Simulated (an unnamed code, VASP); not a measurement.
Two plane-wave programs on InP

```xyz
2
Lattice="0.0000 2.9305 2.9305 2.9305 0.0000 2.9305 2.9305 2.9305 0.0000" Properties=species:S:1:pos:R:3 pbc="T T T"
In   -0.0074   -0.0049    0.0082
P     1.4928    1.4832    1.4348
```

Alike in both runs: task single point; functional PBE; k mesh 3 × 3 × 3; no spin polarisation.

|  | VASP | unnamed code |
| --- | --- | --- |
| version | VASP 6.6.1 | unnamed code |
| potentials or method | VASP PAW PBE potentials, release 64 (In_d, P), cutoff 500 eV | plane waves, PAW |
| occupations | methfessel-paxton of order 1, width 0.1 eV | methfessel-paxton of order 1 |
| valence electrons in the cell | 18 | 18 |

```tsv
	VASP	unnamed code	unnamed code less VASP
rms of the force components (eV/Å)	0.302	0.305	+0.0031
```

Atom by atom the forces differ by 0.005 eV/Å (rms over components).

The k mesh is coarse, so the values compare programs but aren't converged.
